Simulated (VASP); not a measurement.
**CaPt5: single point with PBE**

System: CaPt5.

```
CELL_PARAMETERS angstrom
7.32271 0.02395 0.04450
0.02395 7.19880 0.01611
0.04450 0.01611 7.09879
ATOMIC_POSITIONS crystal
Ca 0.46391 0.86346 0.47701
Ca 0.16316 0.05404 0.72383
Ca 0.64411 0.35654 0.46272
Pt 0.59105 0.25854 0.00217
Pt 0.08835 0.82512 0.32914
Pt 0.84673 0.41127 0.77592
Pt 0.04019 0.41484 0.45211
Pt 0.78057 0.96299 0.21855
Pt 0.21066 0.50633 0.92513
Pt 0.79059 0.99457 0.82449
Pt 0.44752 0.82859 0.02365
Pt 0.32262 0.16465 0.26045
Pt 0.34267 0.54511 0.27253
Pt 0.70630 0.57422 0.10905
Pt 0.01120 0.80263 0.97321
Pt 0.99322 0.30946 0.10279
Pt 0.55891 0.59167 0.78702
Pt 0.82040 0.75341 0.56541
```

```yaml
Program: VASP 6.6.1
Task: single point
Functional: PBE
Potentials_or_basis: VASP PAW PBE potentials, release 64 (Ca_sv, Pt)
Cutoff: 400 eV
k_mesh: 1 × 1 × 1, shifted
Occupations: fermi-dirac, width 0.2042 eV
Spin: no spin polarisation
```

| Quantity | Value |
| --- | --- |
| Pressure | -2.7 GPa |
| Largest force | 3.710 eV/Å |

Forces in eV/Å, atoms in the order of the input:
```
Ca   0.618 -0.487 -0.294
Ca  -0.199  1.336 -0.052
Ca  -0.526 -0.727 -0.884
Pt  -0.933 -1.648  0.446
Pt   1.165 -0.505  0.511
Pt   2.767 -0.560  0.096
Pt   0.930  0.384  0.482
Pt  -0.943  0.646 -0.055
Pt   1.053  0.946 -1.417
Pt  -2.665  2.520 -0.560
Pt  -1.155  1.890  1.153
Pt  -0.684  0.069 -0.550
Pt  -0.317 -0.424 -0.542
Pt   1.034  1.327  1.685
Pt   2.080 -2.644  0.796
Pt  -1.269 -1.512  1.308
Pt  -1.938  0.303 -1.294
Pt   0.981 -0.914 -0.827
```

Stress tensor (GPa, compression positive):
```
-1.61 -2.49  1.65
-2.49 -5.06 -0.21
 1.65 -0.21 -1.41
```

Levels at points of the mesh, in eV from the Fermi level:
```tsv
k point	band 87	band 88	band 89	band 90	band 91	band 92	band 93	band 94
(0.25, 0.25, 0.25)	-0.31	-0.30	-0.17	-0.14	0.03	0.08	0.14	0.31
```

Wall time 95 s on 1 thread of Intel(R) Xeon(R) Processor (Emerald Rapids), with other jobs on the host, peak memory 0.32 GiB.

Caveat: the k points lie up to 0.89 Å⁻¹ apart, too coarse for converged energies, forces and pressures; the atoms stand as in a frame of molecular dynamics; spin-orbit coupling is left out, which moves the levels of the heavy elements.
